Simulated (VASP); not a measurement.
A run of VASP 6.6.1:

Contents of INCAR:

```
  PREC = Accurate
  ENCUT = 600
  EDIFF = 1E-6
  ISMEAR = -1
  SIGMA = 0.05
  LREAL = F
  LASPH = T
  NELM = 200
  ALGO = Normal
  ISIF = 2
  LWAVE = F
  LCHARG = F
  ISPIN = 2
  MAGMOM = -7 0 0 0
  LORBIT = 11
  LMAXMIX = 6
  GGA = CA
  NBANDS = 40
  GGA_COMPAT = F
```

File KPOINTS:

```
regular mesh
0
Gamma
  5 5 5
```

File POSCAR:

```
GdIn3
1.0
    4.6393402700      0.0000000000      0.0000000000
    0.0000000000      4.6393402700      0.0000000000
    0.0000000000      0.0000000000      4.6393402700
Gd In
1 3
Direct
    0.0000000000      0.0000000000      0.0000000000
    0.5000000000      0.0000000000      0.5000000000
    0.0000000000      0.5000000000      0.5000000000
    0.5000000000      0.5000000000      0.0000000000
```

Potentials or basis: VASP PAW PBE potentials, release 64 (Gd, In_d).

Command:

```sh
$ cat potpaw_PBE.64/Gd/POTCAR potpaw_PBE.64/In_d/POTCAR > POTCAR
$ mpirun -np 1 vasp_std > vasp.out
```

Hardware: 1 thread of Intel Xeon 8481C (shared host).

Problem. How long does it take, and how much memory?

Solution. It took 4.5 min on 1 thread of Intel Xeon 8481C, on a shared host, peak memory 0.28 GiB. Counts: scf iterations 35, k points 10.
